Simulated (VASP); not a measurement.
# Mn (P6/mmm) in VASP: notebook

Runs on Mn. Level: LDA. Tasks: single point.

All numbers are computed with VASP 6.6.1; they aren't measurements. Logs are shortened: lines on timing, memory, paths and dates and some standing lists are left out, and cuts for length are marked.

## (1) The cell of the first run

It takes space group P6/mmm (No. 191, hexagonal). Conventional cell: a = 3.914 Å, b = 3.914 Å, c = 2.468 Å, α = 90.00°, β = 90.00°, γ = 120.00°. Within 3.3 Å of Mn (site symmetry 6/mmm) lie 14 Mn at 2.47 to 2.57 Å. Within 3.0 Å of Mn (site symmetry -6m2) lie 11 Mn at 2.26 to 2.57 Å.

This isn't the form of Mn at room conditions, which is a 58-atom cubic cell.

## (2) Single point, LDA, collinear spin, ferromagnetic start (10.91 Å³/atom)

File INCAR:

```
PREC = Accurate ; ENCUT = 520
EDIFF = 1E-6 ; ISMEAR = -1
SIGMA = 0.05 ; LREAL = False
LASPH = True ; NELM = 150
ALGO = Normal ; ISIF = 2
LWAVE = False ; LCHARG = False
ISPIN = 2 ; MAGMOM = 3 3 3
LORBIT = 11 ; LMAXMIX = 4
NBANDS = 30
```

File KPOINTS:

```
regular mesh
0
Gamma
  13 13 17
```

File POSCAR:

```
Mn
1.0
    3.9138449919      0.0000000000      0.0000000000
   -1.9569224959      3.3894891895      0.0000000000
    0.0000000000      0.0000000000      2.4677285599
Mn
3
Direct
    0.0000000000      0.0000000000      0.0000000000
    0.3333333333      0.6666666667      0.5000000000
    0.6666666667      0.3333333333      0.5000000000
```

Potentials or basis: VASP PAW LDA potentials, release 64 (Mn_pv).

Run with:

```
$ cat potpaw_LDA.64/Mn_pv/POTCAR > POTCAR
$ mpirun -np 1 vasp_std > vasp.out
```

OUTCAR:

```text
PREC = Accurate
   ENCUT = 520
   EDIFF = 1E-6
   ISMEAR = -1
   LREAL = False
   LASPH = True
   NELM = 150
   ISIF = 2
   ISPIN = 2
   LORBIT = 11

 ion  position               nearest neighbor table
   1  0.000  0.000  0.000-   2 2.57   3 2.57   2 2.57   3 2.57   3 2.57   3 2.57   2 2.57   2 2.57
                             3 2.57   3 2.57   2 2.57   2 2.57
   2  0.333  0.667  0.500-   3 2.26   3 2.26   3 2.26   1 2.57   1 2.57   1 2.57   1 2.57   1 2.57
                             1 2.57
   3  0.667  0.333  0.500-   2 2.26   2 2.26   2 2.26   1 2.57   1 2.57   1 2.57   1 2.57   1 2.57
                             1 2.57

  LATTYP: Found a hexagonal cell.
 ALAT       =     3.9138449919
 C/A-ratio  =     0.6305125944

  Lattice vectors:

 A1 = (   3.9138449919,   0.0000000000,   0.0000000000)
 A2 = (  -1.9569224959,   3.3894891895,   0.0000000000)
 A3 = (   0.0000000000,   0.0000000000,   2.4677285599)

Analysis of symmetry for initial positions (statically):
=====================================================================
 Subroutine PRICEL returns:
 Original cell was already a primitive cell.

 Routine SETGRP: Setting up the symmetry group for a
 hexagonal supercell.

 Subroutine GETGRP returns: Found 24 space group operations
 (whereof 24 operations were pure point group operations)
 out of a pool of 24 trial point group operations.

The static configuration has the point symmetry D_6h.

Analysis of symmetry for dynamics (positions and initial velocities):
=====================================================================
 Subroutine PRICEL returns:
 Original cell was already a primitive cell.

 Routine SETGRP: Setting up the symmetry group for a
 hexagonal supercell.

 Subroutine GETGRP returns: Found 24 space group operations
 (whereof 24 operations were pure point group operations)
 out of a pool of 24 trial point group operations.

The dynamic configuration has the point symmetry D_6h.

Analysis of structural, dynamic, and magnetic symmetry:
=====================================================================
 Subroutine PRICEL returns:
 Original cell was already a primitive cell.

 Routine SETGRP: Setting up the symmetry group for a
 hexagonal supercell.

 Subroutine GETGRP returns: Found 24 space group operations
 (whereof 24 operations were pure point group operations)
 out of a pool of 24 trial point group operations.

The overall configuration has the point symmetry D_6h.

 Subroutine INISYM returns: Found 24 space group operations
 (whereof 24 operations are pure point group operations),
 and found     1 'primitive' translations

----------------------------------------------------------------------------------------

                                     Primitive cell

  volume of cell :      32.7367

  direct lattice vectors                    reciprocal lattice vectors
     3.913844992  0.000000000  0.000000000     0.255503221  0.147514853  0.000000000
    -1.956922496  3.389489189  0.000000000     0.000000000  0.295029706  0.000000000
     0.000000000  0.000000000  2.467728560     0.000000000  0.000000000  0.405230955

  length of vectors
     3.913844992  3.913844992  2.467728560     0.295029706  0.295029706  0.405230955

  position of ions in fractional coordinates (direct lattice)
     0.000000000  0.000000000  0.000000000
     0.333333333  0.666666667  0.500000000
     0.666666667  0.333333333  0.500000000

  ion indices of the primitive-cell ions
   primitive index   ion index
                 1           1
                 2           2
                 3           3

----------------------------------------------------------------------------------------

 KPOINTS: regular mesh

Automatic generation of k-mesh.
 Grid dimensions read from file:
 generate k-points for:   13   13   17

 Generating k-lattice:

  Cartesian coordinates                     Fractional coordinates (reciprocal lattice)
     0.019654094  0.011347296  0.000000000     0.076923077  0.000000000  0.000000000
     0.000000000  0.022694593  0.000000000     0.000000000  0.076923077  0.000000000
     0.000000000  0.000000000  0.023837115     0.000000000  0.000000000  0.058823529

  Length of vectors
     0.022694593  0.022694593  0.023837115

  Shift w.r.t. Gamma in fractional coordinates (k-lattice)
     0.000000000  0.000000000  0.000000000

 Subroutine IBZKPT returns following result:
 ===========================================

 Found    189 irreducible k-points:

 Following reciprocal coordinates:
            Coordinates               Weight
  0.000000  0.000000  0.000000      1.000000
  0.076923  0.000000  0.000000      6.000000
  0.153846  0.000000  0.000000      6.000000
  0.230769  0.000000  0.000000      6.000000
  0.307692  0.000000  0.000000      6.000000
  0.384615  0.000000  0.000000      6.000000
[... 16 lines left out ...]
  0.076923  0.000000  0.058824     12.000000
  0.153846  0.000000  0.058824     12.000000
 [... further k-points ...]
   k-points           NKPTS =    189   k-points in BZ     NKDIM =    189   number of bands    NBANDS=     30
   number of dos      NEDOS =    301   number of ions     NIONS =      3
   total plane-waves  NPLWV =  16200
   dimension x,y,z NGX =    30 NGY =   30 NGZ =   18
   dimension x,y,z NGXF=    60 NGYF=   60 NGZF=   36
   ions per type =               3
   NGX,Y,Z   is equivalent  to a cutoff of  12.74, 12.74, 12.13 a.u.
   NGXF,Y,Z  is equivalent  to a cutoff of  25.49, 25.49, 24.25 a.u.
 SYSTEM =  unknown system
   PREC   = accura    normal or accurate (medium, high low for compatibility)
   ISTART =      0    job   : 0-new  1-cont  2-samecut
   ICHARG =      2    charge: 1-file 2-atom 10-const
   ISPIN  =      2    spin polarized calculation?
   LNONCOLLINEAR =      F non collinear calculations
   LSORBIT =      F    spin-orbit coupling
   LASPH  =      T    aspherical Exc in radial PAW
   ENCUT  =  520.0 eV  38.22 Ry    6.18 a.u.   7.28  7.28  4.59*2*pi/ulx,y,z
   NELM   =    150;   NELMIN=  2; NELMDL= -5     # of ELM steps
   EDIFF  = 0.1E-05   stopping-criterion for ELM
   LREAL  =      F    real-space projection
   EDIFFG = 0.1E-04   stopping-criterion for IOM
   NSW    =      0    number of steps for IOM
   IBRION =     -1    ionic relax: 0-MD 1-quasi-New 2-CG
   NFREE  =      0    steps in history (QN), initial steepest desc. (CG)
   ISIF   =      2    stress and relaxation
   ISYM   =      2    0-nonsym 1-usesym 2-fastsym
   POTIM  = 0.5000    time-step for ionic-motion
   TEBEG  =    0.0;   TEEND  =   0.0 temperature during run
   PSTRESS=    0.0 pullay stress
   NELECT =      39.0000    total number of electrons
   NUPDOWN=      -1.0000    fix difference up-down
   EMIN   =  10.00;   EMAX   =-10.00  energy-range for DOS
   EFERMI =   0.00;   METHOD = LEGACY
   ISMEAR =    -1;   SIGMA  =   0.05  broadening in eV -4-tet -1-fermi 0-gaus
   EFERMI_NEDOS =   21; number of points for ismear=-14 and -15
   IALGO  =     38    algorithm
   IMIX   =      4    mixing-type and parameters
     AMIX     =   0.40;   BMIX     =  1.00
     AMIX_MAG =   1.60;   BMIX_MAG =  1.00
  volume/ion in A,a.u.               =      10.91        73.64
  Fermi-wavevector in a.u.,A,eV,Ry     =   1.735473  3.279569 40.978948  3.011868
  Thomas-Fermi vector in A             =   2.809072
   LORBIT       =     11    0 simple, 1 ext, 2 COOP (PROOUT), +10 PAW based schemes
   GGA     = CA    functional components
   LHFCALC =     F    Hartree Fock is set to
   AEXX    =    0.0000 exact exchange contribution
   IVDW    =     0    specifies the selected vdW correction
   LEPSILON=     F    determine dielectric tensor
   LRPA    =     F    only Hartree local field effects (RPA)
 spin polarized calculation
  energy-cutoff  :      520.00
  volume of cell :       32.74
 maximum number of plane-waves:       915
 NGX is ok and might be reduce to    30
   NGX = 15   NGY = 15   NGZ =  9

 number of electron      38.9999976 magnetization       0.0035951

 number of electron      38.9999976 magnetization      -0.0006952

 Free energy of the ion-electron system (eV)
  ---------------------------------------------------
  ext. energy  EPLUGINS =         0.00000000
  ---------------------------------------------------
  free energy    TOTEN  =       -30.16788647 eV

  energy without entropy =      -30.13924299  energy(sigma->0) =      -30.15356473

 E-fermi :   9.9874     XC(G=0): -14.2615

 val. band max:        9.9871801890   @ k =   0.3077   0.1538   0.3529
 cond. band min:       9.9874345746   @ k =   0.3077   0.1538   0.3529
 fundamental gap:      0.0002543856
 Fermi energy:         9.9873698705

 spin component 1

 k-point     1 :       0.0000    0.0000    0.0000
  band No.  band energies     occupation
      1     -37.8097      1.00000
      2     -37.8097      1.00000
      3     -37.4742      1.00000
      4     -37.4742      1.00000
      5     -37.3723      1.00000
      6     -37.1860      1.00000
[... 781 lines left out ...]
     29      21.4043      0.00000
     30      22.5985      0.00000

 [... further k-points ...]

 spin component 2

 k-point     1 :       0.0000    0.0000    0.0000
  band No.  band energies     occupation
      1     -37.8092      1.00000
      2     -37.8092      1.00000
      3     -37.4752      1.00000
      4     -37.4752      1.00000
      5     -37.3722      1.00000
      6     -37.1854      1.00000
[... 781 lines left out ...]
     29      21.4041      0.00000
     30      22.5984      0.00000

 [... further k-points ...]

------------------------ aborting loop because EDIFF is reached ----------------------------------------

  FORCE on cell =-STRESS in cart. coord.  units (eV):
  Direction    XX          YY          ZZ          XY          YZ          ZX
  --------------------------------------------------------------------------------------
  -------------------------------------------------------------------------------------
  Total       -4.3395625     -4.3395625     -4.0476945     -0.0000000      0.0000000     -0.0000000
  in kB     -212.3837403   -212.3837403   -198.0993479     -0.0000000      0.0000000     -0.0000000
  external PRESSURE =    -207.6222762 kB  Pullay stress =       0.0000000 kB

 VOLUME and BASIS-vectors are now :
 -----------------------------------------------------------------------------
  energy-cutoff  :      520.00
  volume of cell :       32.74
      direct lattice vectors                 reciprocal lattice vectors
     3.913844992  0.000000000  0.000000000     0.255503221  0.147514853  0.000000000
    -1.956922496  3.389489189  0.000000000     0.000000000  0.295029706  0.000000000
     0.000000000  0.000000000  2.467728560     0.000000000  0.000000000  0.405230955

 POSITION                                       TOTAL-FORCE (eV/Angst)
 -----------------------------------------------------------------------------------
      0.00000      0.00000      0.00000        -0.000000      0.000000      0.000000
     -0.00000      2.25966      1.23386        -0.000000      0.000000      0.000000
      1.95692      1.12983      1.23386         0.000000      0.000000      0.000000
 -----------------------------------------------------------------------------------
    total drift:                               -0.000000      0.000000      0.000000

  FREE ENERGIE OF THE ION-ELECTRON SYSTEM (eV)
  ---------------------------------------------------
  free  energy   TOTEN  =       -30.1678864699 eV

  energy  without entropy=      -30.1392429853  energy(sigma->0) =      -30.15356473

 total charge

# of ion       s       p       d       tot
------------------------------------------
    1        0.398   6.371   5.148  11.917
    2        0.429   6.392   5.210  12.031
    3        0.429   6.392   5.210  12.031
--------------------------------------------------
tot          1.255  19.156  15.569  35.980

 magnetization (x)

# of ion       s       p       d       tot
------------------------------------------
    1       -0.000  -0.000  -0.001  -0.002
    2        0.000   0.000   0.000   0.000
    3        0.000   0.000   0.000   0.000
--------------------------------------------------
tot          0.000  -0.000  -0.001  -0.001
```

Run time: 10 min. Hardware: 1 thread of Intel Xeon 8259CL, shared host; peak memory 0.33 GiB.

What came out:

```yaml
Free_energy: -30.1679 eV
Pressure: -20.8 GPa
Net_moment: 0.00 μB per cell
Valence_electrons_inside_the_program's_atomic_spheres: Mn 11.92, 12.03 (each value once)
```

Caveat: the cell stands under tension; the moments typed at the start vanished in this run.

## (3) Single point, LDA

This run uses another cell than the first one, of 10.11 Å³/atom.

File INCAR:

```
  ALGO = Normal
  EDIFF = 1E-6
  ENCUT = 500
  GGA_COMPAT = F
  ISIF = 2
  ISMEAR = -1
  LASPH = T
  LCHARG = T
  LELF = T
  LREAL = F
  LVHAR = T
  LWAVE = F
  NBANDS = 26
  NELM = 120
  PREC = Accurate
  SIGMA = 0.1
```

File KPOINTS:

```
k-points
0
Gamma
  13 13 17
```

File POSCAR:

```
Mn
1.0
    3.8183517261      0.0000000000      0.0000000000
   -1.9091758630      3.3067895954      0.0000000000
    0.0000000000      0.0000000000      2.4024539521
Mn
3
Direct
    1.0000000000      1.0000000000      0.0000000000
    0.3333333333      0.6666666667      0.5000000000
    0.6666666667      0.3333333333      0.5000000000
```

Potentials or basis: VASP PAW LDA potentials, release 64 (Mn_pv).

Run with:

```
$ cat potpaw_LDA.64/Mn_pv/POTCAR > POTCAR
$ mpirun -np 1 vasp_std > vasp.out
```

Wall time 3.1 min (1 thread of Intel Xeon 8259CL, shared host); peak memory 0.21 GiB.

It converged, with:

| Quantity | Value |
| --- | --- |
| Free energy | -30.3691 eV |
| Pressure | 0.6 GPa |
| Band gap on the k mesh | zero (an odd number of electrons rules out a gap without spin polarisation) |

Stress tensor (GPa, compression positive):
```
0.72 0.00 0.00
0.00 0.72 0.00
0.00 0.00 0.29
```

Levels at points of the mesh, in eV from the Fermi level:
```
           k point  band 18  band 19  band 20  band 21  band 22  band 23
(0.00, 0.00, 0.00)    -0.61    -0.61    -0.16    -0.16    -0.04    -0.04
```

Caveat: the run has no spin polarisation. Spin polarisation is off, so any magnetic state and its effect on volume and gap are missing.

## (4) Single point, LDA (9.30 Å³/atom)

This run uses another cell than the first one, of 9.30 Å³/atom.

File INCAR:

```
SYSTEM = Mn
  PREC = Accurate
  ENCUT = 680
  EDIFF = 1E-6
  ISMEAR = -1
  SIGMA = 0.1
  LREAL = .FALSE.
  LASPH = .TRUE.
  NELM = 120
  ALGO = Normal
  ISIF = 2
  LWAVE = .FALSE.
  LCHARG = .TRUE.
  GGA = CA
  LELF = .TRUE.
  LVHAR = .TRUE.
  NBANDS = 30
  GGA_COMPAT = .FALSE.
```

File KPOINTS:

```
Automatic mesh
0
G
  11 11 15
  0 0 0
```

File POSCAR:

```
Mn
1.0
    3.7136862234      0.0000000000      0.0000000000
   -1.8568431117      3.2161466112      0.0000000000
    0.0000000000      0.0000000000      2.3365998693
Mn
3
Direct
    1.0000000000      1.0000000000      0.0000000000
    0.3333333333      0.6666666667      0.5000000000
    0.6666666667      0.3333333333      0.5000000000
```

Potentials or basis: VASP PAW LDA potentials, release 64 (Mn_sv).

Run with:

```
$ cat potpaw_LDA.64/Mn_sv/POTCAR > POTCAR
$ mpirun -np 1 vasp_std > vasp.out
```

It took 1.9 min on 1 thread of Intel Xeon Platinum 8259CL at 2.50GHz (Skylake/Cascade Lake), shared host; peak memory 0.22 GiB.

The run converged. Its results:

```yaml
Free_energy: -30.3879 eV
Pressure: 31.2 GPa
Band_gap_on_the_k_mesh: zero (an odd number of electrons rules out a gap without spin polarisation)
```

Stress tensor (GPa, compression positive):
```
32.11  0.00  0.00
 0.00 32.11  0.00
 0.00  0.00 29.49
```

Levels at points of the mesh, in eV from the Fermi level:
```
           k point  band 19  band 20  band 21  band 22  band 23  band 24  band 25  band 26
(0.00, 0.00, 0.00)    -2.02    -1.37    -0.71    -0.71    -0.20    -0.20    -0.06    -0.06
```

Caveat: the cell stands under pressure; the run has no spin polarisation. Spin polarisation is off, so any magnetic state and its effect on volume and gap are missing.

(Continued in part 2 of 2.)
